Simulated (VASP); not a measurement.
# Si (Fd-3m) in VASP: single point with HSE06

Aim: the single point of Si with HSE06.

All numbers are computed with VASP 6.6.1; they aren't measurements. Logs are shortened: lines on timing, memory, paths and dates and some standing lists are left out, and cuts for length are marked.

## 1. The cell of the first run

It takes space group Fd-3m (No. 227, cubic). Conventional cell: a = 5.470 Å, b = 5.470 Å, c = 5.470 Å, α = 90.00°, β = 90.00°, γ = 90.00°. Within 3.1 Å of Si (site symmetry -43m) lie 4 Si at 2.37 Å.

## 2. Single point, HSE06

POSCAR

```
Si
1.0
    0.0000000000      8.2050209300      8.2050209300
    8.2050209300      0.0000000000      8.2050209300
    8.2050209300      8.2050209300      0.0000000000
Si
54
Direct
    0.2500000000      0.2500000000      0.2500000000
    0.1666666667      0.1666666667      0.1666666667
    0.2500000000      0.2500000000      0.5833333333
    0.1666666667      0.1666666667      0.5000000000
    0.2500000000      0.2500000000      0.9166666667
    0.1666666667      0.1666666667      0.8333333333
    0.2500000000      0.5833333333      0.2500000000
    0.1666666667      0.5000000000      0.1666666667
    0.2500000000      0.5833333333      0.5833333333
    0.1666666667      0.5000000000      0.5000000000
    0.2500000000      0.5833333333      0.9166666667
    0.1666666667      0.5000000000      0.8333333333
    0.2500000000      0.9166666667      0.2500000000
    0.1666666667      0.8333333333      0.1666666667
    0.2500000000      0.9166666667      0.5833333333
    0.1666666667      0.8333333333      0.5000000000
    0.2500000000      0.9166666667      0.9166666667
    0.1666666667      0.8333333333      0.8333333333
    0.5833333333      0.2500000000      0.2500000000
    0.5000000000      0.1666666667      0.1666666667
    0.5833333333      0.2500000000      0.5833333333
    0.5000000000      0.1666666667      0.5000000000
    0.5833333333      0.2500000000      0.9166666667
    0.5000000000      0.1666666667      0.8333333333
    0.5833333333      0.5833333333      0.2500000000
    0.5000000000      0.5000000000      0.1666666667
    0.5833333333      0.5833333333      0.5833333333
    0.5000000000      0.5000000000      0.5000000000
    0.5833333333      0.5833333333      0.9166666667
    0.5000000000      0.5000000000      0.8333333333
    0.5833333333      0.9166666667      0.2500000000
    0.5000000000      0.8333333333      0.1666666667
    0.5833333333      0.9166666667      0.5833333333
    0.5000000000      0.8333333333      0.5000000000
    0.5833333333      0.9166666667      0.9166666667
    0.5000000000      0.8333333333      0.8333333333
    0.9166666667      0.2500000000      0.2500000000
    0.8333333333      0.1666666667      0.1666666667
    0.9166666667      0.2500000000      0.5833333333
    0.8333333333      0.1666666667      0.5000000000
    0.9166666667      0.2500000000      0.9166666667
    0.8333333333      0.1666666667      0.8333333333
    0.9166666667      0.5833333333      0.2500000000
    0.8333333333      0.5000000000      0.1666666667
    0.9166666667      0.5833333333      0.5833333333
    0.8333333333      0.5000000000      0.5000000000
    0.9166666667      0.5833333333      0.9166666667
    0.8333333333      0.5000000000      0.8333333333
    0.9166666667      0.9166666667      0.2500000000
    0.8333333333      0.8333333333      0.1666666667
    0.9166666667      0.9166666667      0.5833333333
    0.8333333333      0.8333333333      0.5000000000
    0.9166666667      0.9166666667      0.9166666667
    0.8333333333      0.8333333333      0.8333333333
```

INCAR.step1

```
SYSTEM = Si
PREC = Accurate
ENCUT = 400
EDIFF = 1E-5
ISMEAR = -1
SIGMA = 0.01
LREAL = Auto
LASPH = .TRUE.
NELM = 120
ALGO = Normal
ISIF = 2
LWAVE = .TRUE.
LCHARG = .FALSE.
GGA = PE
NBANDS = 141
GGA_COMPAT = .FALSE.
```

INCAR.step2

```
SYSTEM = Si
PREC = Accurate
ENCUT = 400
EDIFF = 1E-6
ISMEAR = -1
SIGMA = 0.01
LREAL = Auto
LASPH = .TRUE.
NELM = 120
ALGO = Normal
ISIF = 2
LWAVE = .FALSE.
LCHARG = .FALSE.
GGA = PE
LHFCALC = .TRUE.
HFSCREEN = 0.2079
PRECFOCK = Fast
ISTART = 1
NBANDS = 141
GGA_COMPAT = .FALSE.
```

KPOINTS

```
Automatic mesh
0
Gamma
  1 1 1
  0.25 0.25 0.25
```

Potentials or basis: VASP PAW PBE potentials, release 64 (Si).

Started as:

```console
$ cat potpaw_PBE.64/Si/POTCAR > POTCAR
$ cp INCAR.step1 INCAR
$ mpirun -np 1 vasp_std > vasp.out
$ cp INCAR.step2 INCAR
$ mpirun -np 1 vasp_std > vasp.out
```

OUTCAR:

```text
SYSTEM = Si
   PREC = Accurate
   ENCUT = 400
   EDIFF = 1E-6
   ISMEAR = -1
   LREAL = Auto
   LASPH = .TRUE.
   NELM = 120
   ISIF = 2
   GGA = PE
   LHFCALC = .TRUE.
   HFSCREEN = 0.2079
   PRECFOCK = Fast
   ISTART = 1

 ion  position               nearest neighbor table
   1  0.250  0.250  0.250-   2 2.37   4 2.37   8 2.37  20 2.37
   2  0.167  0.167  0.167-   1 2.37   5 2.37  13 2.37  37 2.37
   3  0.250  0.250  0.583-   4 2.37   6 2.37  10 2.37  22 2.37
   4  0.167  0.167  0.500-   3 2.37   1 2.37  15 2.37  39 2.37
   5  0.250  0.250  0.917-   2 2.37   6 2.37  12 2.37  24 2.37
   6  0.167  0.167  0.833-   3 2.37   5 2.37  17 2.37  41 2.37
[... 46 lines left out ...]
  53  0.917  0.917  0.917-  18 2.37  42 2.37  50 2.37  54 2.37
  54  0.833  0.833  0.833-  35 2.37  47 2.37  51 2.37  53 2.37

  LATTYP: Found a face centered cubic cell.
 ALAT       =    16.4100418600

  Lattice vectors:

 A1 = (   0.0000000000,   8.2050209300,   8.2050209300)
 A2 = (   8.2050209300,   0.0000000000,   8.2050209300)
 A3 = (   8.2050209300,   8.2050209300,   0.0000000000)

Analysis of symmetry for initial positions (statically):
=====================================================================
 Subroutine PRICEL returns following result:

  LATTYP: Found a face centered cubic cell.
 ALAT       =     5.4700139528

  Lattice vectors:

 A1 = (   0.0000000000,   2.7350069764,   2.7350069764)
 A2 = (   2.7350069764,   0.0000000000,   2.7350069764)
 A3 = (   2.7350069764,   2.7350069764,   0.0000000000)

  27 primitive cells build up your supercell.

 Routine SETGRP: Setting up the symmetry group for a
 face centered cubic supercell.

 Subroutine GETGRP returns: Found 48 space group operations
 (whereof 24 operations were pure point group operations)
 out of a pool of 48 trial point group operations.

The static configuration has the point symmetry T_d .
 The point group associated with its full space group is O_h .

Analysis of symmetry for dynamics (positions and initial velocities):
=====================================================================
 Subroutine PRICEL returns following result:

  LATTYP: Found a face centered cubic cell.
 ALAT       =     5.4700139528

  Lattice vectors:

 A1 = (   0.0000000000,   2.7350069764,   2.7350069764)
 A2 = (   2.7350069764,   0.0000000000,   2.7350069764)
 A3 = (   2.7350069764,   2.7350069764,   0.0000000000)

  27 primitive cells build up your supercell.

 Routine SETGRP: Setting up the symmetry group for a
 face centered cubic supercell.

 Subroutine GETGRP returns: Found 48 space group operations
 (whereof 24 operations were pure point group operations)
 out of a pool of 48 trial point group operations.

The dynamic configuration has the point symmetry T_d .
 The point group associated with its full space group is O_h .

 Subroutine INISYM returns: Found 48 space group operations
 (whereof 24 operations are pure point group operations),
 and found    27 'primitive' translations

----------------------------------------------------------------------------------------

                                     Primitive cell

  volume of cell :      40.9171

  direct lattice vectors                    reciprocal lattice vectors
     0.000000000  2.735006976  2.735006976    -0.182814890  0.182814890  0.182814890
     2.735006976  0.000000000  2.735006976     0.182814890 -0.182814890  0.182814890
     2.735006976  2.735006976  0.000000000     0.182814890  0.182814890 -0.182814890

  length of vectors
     3.867883959  3.867883959  3.867883959     0.316644678  0.316644678  0.316644678

  position of ions in fractional coordinates (direct lattice)
     0.750000000  0.750000000  0.750000000
     0.500000000  0.500000000  0.500000000

  ion indices of the primitive-cell ions
   primitive index   ion index
                 1           1
                 2           2

----------------------------------------------------------------------------------------

 KPOINTS: Automatic mesh

Automatic generation of k-mesh.
 Grid dimensions read from file:
 generate k-points for:    1    1    1

 Generating k-lattice:

  Cartesian coordinates                     Fractional coordinates (reciprocal lattice)
    -0.060938297  0.060938297  0.060938297     1.000000000  0.000000000  0.000000000
     0.060938297 -0.060938297  0.060938297     0.000000000  1.000000000  0.000000000
     0.060938297  0.060938297 -0.060938297     0.000000000  0.000000000  1.000000000

  Length of vectors
     0.105548226  0.105548226  0.105548226

  Shift w.r.t. Gamma in fractional coordinates (k-lattice)
     0.250000000  0.250000000  0.250000000

 Subroutine IBZKPT returns following result:
 ===========================================

 Found      1 irreducible k-points:

 Following reciprocal coordinates:
            Coordinates               Weight
  0.250000  0.250000  0.250000      8.000000
   k-points           NKPTS =      1   k-points in BZ     NKDIM =      8   number of bands    NBANDS=    141
   number of dos      NEDOS =    301   number of ions     NIONS =     54
   total plane-waves  NPLWV = 512000
   dimension x,y,z NGX =    80 NGY =   80 NGZ =   80
   dimension x,y,z NGXF=   160 NGYF=  160 NGZF=  160
   ions per type =              54
   NGX,Y,Z   is equivalent  to a cutoff of  11.46, 11.46, 11.46 a.u.
   NGXF,Y,Z  is equivalent  to a cutoff of  22.92, 22.92, 22.92 a.u.
 SYSTEM =  Si
   PREC   = accura    normal or accurate (medium, high low for compatibility)
   ISTART =      1    job   : 0-new  1-cont  2-samecut
   ICHARG =      0    charge: 1-file 2-atom 10-const
   ISPIN  =      1    spin polarized calculation?
   LNONCOLLINEAR =      F non collinear calculations
   LSORBIT =      F    spin-orbit coupling
   LASPH  =      T    aspherical Exc in radial PAW
   ENCUT  =  400.0 eV  29.40 Ry    5.42 a.u.  18.92 18.92 18.92*2*pi/ulx,y,z
   NELM   =    120;   NELMIN=  2; NELMDL=  0     # of ELM steps
   EDIFF  = 0.1E-05   stopping-criterion for ELM
   LREAL  =      T    real-space projection
   EDIFFG = 0.1E-04   stopping-criterion for IOM
   NSW    =      0    number of steps for IOM
   IBRION =     -1    ionic relax: 0-MD 1-quasi-New 2-CG
   NFREE  =      0    steps in history (QN), initial steepest desc. (CG)
   ISIF   =      2    stress and relaxation
   ISYM   =      3    0-nonsym 1-usesym 2-fastsym
   POTIM  = 0.5000    time-step for ionic-motion
   TEBEG  =    0.0;   TEEND  =   0.0 temperature during run
   PSTRESS=    0.0 pullay stress
   NELECT =     216.0000    total number of electrons
   NUPDOWN=      -1.0000    fix difference up-down
   EMIN   =  10.00;   EMAX   =-10.00  energy-range for DOS
   EFERMI =   0.00;   METHOD = LEGACY
   ISMEAR =    -1;   SIGMA  =   0.01  broadening in eV -4-tet -1-fermi 0-gaus
   EFERMI_NEDOS =   21; number of points for ismear=-14 and -15
   IALGO  =     38    algorithm
   IMIX   =      1    mixing-type and parameters
     AMIX     =   0.40;   BMIX     =  1.00
     AMIX_MAG =   1.60;   BMIX_MAG =  1.00
  volume/ion in A,a.u.               =      20.46       138.06
  Fermi-wavevector in a.u.,A,eV,Ry     =   0.950174  1.795568 12.283752  0.902830
  Thomas-Fermi vector in A             =   2.078526
   LORBIT       =      0    0 simple, 1 ext, 2 COOP (PROOUT), +10 PAW based schemes
   GGA     = PE    functional components
   LHFCALC =     T    Hartree Fock is set to
   PRECFOCK=fast      Normal, Fast or Accurate (Low or Medium for compatibility)
   ENCUT4O =  -1.0   cutoff for four orbital integrals eV
   NKREDX  =     1    reduce k-point grid by
   NKREDY  =     1    reduce k-point grid by
   NKREDZ  =     1    reduce k-point grid by
   AEXX    =    0.2500 exact exchange contribution
   HFSCREEN=    0.2079 screening length (either q_TF or 0.3 A-1)
   HFSCREENC=   0.2079 screening length for correlation (either q_TF or 0.3 A-1)
   ENCUTFOCK=  -1.0 apply spherical cutoff to Coloumb kernel
   IVDW    =     0    specifies the selected vdW correction
   LEPSILON=     F    determine dielectric tensor
   LRPA    =     F    only Hartree local field effects (RPA)
 non-spin polarized calculation
  energy-cutoff  :      400.00
  volume of cell :     1104.76
 maximum number of plane-waves:     20014
 NGX is ok and might be reduce to    80

 number of electron     215.9999999 magnetization

 Free energy of the ion-electron system (eV)
  ---------------------------------------------------
  ext. energy  EPLUGINS =         0.00000000
  ---------------------------------------------------
  free energy    TOTEN  =      -331.51946594 eV

  energy without entropy =     -331.51946594  energy(sigma->0) =     -331.51946594

 E-fermi :   5.4035     XC(G=0):  -7.7609

 val. band max:        5.1233676656   @ k =   0.2500   0.2500   0.2500
 cond. band min:       6.8125393321   @ k =   0.2500   0.2500   0.2500
 fundamental gap:      1.6891716665
 Fermi energy:         5.4034671595

 k-point     1 :       0.2500    0.2500    0.2500
  band No.  band energies     occupation
      1      -7.7310      2.00000
      2      -6.9595      2.00000
      3      -6.4662      2.00000
      4      -6.4662      2.00000
      5      -6.4662      2.00000
      6      -6.1741      2.00000
[... 112 lines left out ...]
    119       7.8450      0.00000
    120       7.8450      0.00000
 [bands above 120 left out]

------------------------ aborting loop because EDIFF is reached ----------------------------------------

  FORCE on cell =-STRESS in cart. coord.  units (eV):
  Direction    XX          YY          ZZ          XY          YZ          ZX
  --------------------------------------------------------------------------------------
  -------------------------------------------------------------------------------------
  Total       -6.8357894     -6.8357894     -6.8357894      0.0000000     -0.0000000      0.0000000
  in kB       -9.9135723     -9.9135723     -9.9135723      0.0000000     -0.0000000      0.0000000
  external PRESSURE =      -9.9135723 kB  Pullay stress =       0.0000000 kB

 VOLUME and BASIS-vectors are now :
 -----------------------------------------------------------------------------
  energy-cutoff  :      400.00
  volume of cell :     1104.76
      direct lattice vectors                 reciprocal lattice vectors
     0.000000000  8.205020930  8.205020930    -0.060938297  0.060938297  0.060938297
     8.205020930  0.000000000  8.205020930     0.060938297 -0.060938297  0.060938297
     8.205020930  8.205020930  0.000000000     0.060938297  0.060938297 -0.060938297

 POSITION                                       TOTAL-FORCE (eV/Angst)
 -----------------------------------------------------------------------------------
      4.10251      4.10251      4.10251        -0.000000      0.000000     -0.000000
      2.73501      2.73501      2.73501         0.000000     -0.000000     -0.000000
      6.83752      6.83752      4.10251        -0.000000     -0.000000     -0.000000
      5.47001      5.47001      2.73501         0.000000      0.000000      0.000000
      9.57252      9.57252      4.10251        -0.000000     -0.000000     -0.000000
      8.20502      8.20502      2.73501         0.000000      0.000000      0.000000
[... 46 lines left out ...]
     15.04254     15.04254     15.04254        -0.000000     -0.000000     -0.000000
     13.67503     13.67503     13.67503         0.000000      0.000000      0.000000
 -----------------------------------------------------------------------------------
    total drift:                                0.000001      0.000001      0.000001

  FREE ENERGIE OF THE ION-ELECTRON SYSTEM (eV)
  ---------------------------------------------------
  free  energy   TOTEN  =      -331.5194659364 eV

  energy  without entropy=     -331.5194659364  energy(sigma->0) =     -331.51946594
```

It took 2.8 h on 1 thread of Intel Xeon 8259CL, shared host; peak memory 1.2 GiB.

What came out:

* Free energy: -331.5195 eV
* Pressure: -1.0 GPa
* Band gap on the k mesh: 1.69 eV

Caveat: the k points lie up to 0.66 Å⁻¹ apart; the PAW data sets were made with another functional, which shifts forces and pressure a little; a shifted mesh leaves out Γ, where band edges can lie.
